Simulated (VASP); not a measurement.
Wanted: the native input for a VASP 6.6.1 run.

```yaml
Task: single point
Functional: PBE
Dispersion: D4
Potentials_or_basis: VASP PAW PBE potentials, release 64 (Sn_d, O_h)
Cutoff: 1340 eV
k_mesh: 7 × 7 × 6
Occupations: fermi-dirac, width 0.05 eV
Spin: no spin polarisation
Dipole_correction: no
Further_INCAR_settings: ALGO = Normal; EDIFF = 1e-06; NBANDS = 28
```

The structure of SnO lies in POSCAR:

```
SnO
1.0
    3.8360116472      0.0000000000      0.0000000000
    0.0000000000      3.8360116472      0.0000000000
    0.0000000000      0.0000000000      4.7416873167
Sn O
2 2
Direct
    0.5000000000      0.0000000000      0.7557601449
    0.0000000000      0.5000000000      0.2442398551
    0.0000000000      0.0000000000      0.0000000000
    0.5000000000      0.5000000000      0.0000000000
```

One way to write it, as run:

INCAR

```
SYSTEM = SnO
PREC     = Accurate       ! precision mode
ENCUT    = 1340           ! plane-wave cutoff, eV
EDIFF    = 1E-6           ! SCF threshold, eV
ISMEAR   = -1             ! smearing method
SIGMA    = 0.05           ! smearing width, eV
LREAL    = .False.        ! projectors in reciprocal space
LASPH    = .True.         ! aspherical terms in the spheres
NELM     = 120            ! most SCF steps
ALGO     = Normal         ! electronic algorithm
ISIF     = 2              ! what is computed and relaxed
LWAVE    = .False.        ! write WAVECAR
LCHARG   = .False.        ! write CHGCAR
GGA      = PE             ! functional
IVDW     = 13             ! dispersion correction
NBANDS   = 28             ! bands
GGA_COMPAT= .False.
```

KPOINTS

```
regular mesh
0
Gamma
  7 7 6
  0 0 0
```

Potentials or basis: VASP PAW PBE potentials, release 64 (Sn_d, O_h).

Launch:

```sh
$ cat potpaw_PBE.64/Sn_d/POTCAR potpaw_PBE.64/O_h/POTCAR > POTCAR
$ mpirun -np 1 vasp_std > vasp.out
```

It gave:

| Item | Value |
| --- | --- |
| Pressure | 0.1 GPa |
| Largest force | 0.069 eV/Å |
| Band gap on the k mesh | 0.22 eV (least direct gap 1.95 eV) |
| Dispersion energy per atom | -0.274 eV |

Caveat: semilocal functionals underestimate gaps, and a narrow one can read as zero; spin-orbit coupling is left out, which moves the levels of the heavy elements.

It took 3.2 min on 1 thread of Intel(R) Xeon(R) Platinum 8488C (Sapphire Rapids), on a shared host, peak memory 0.52 GiB.
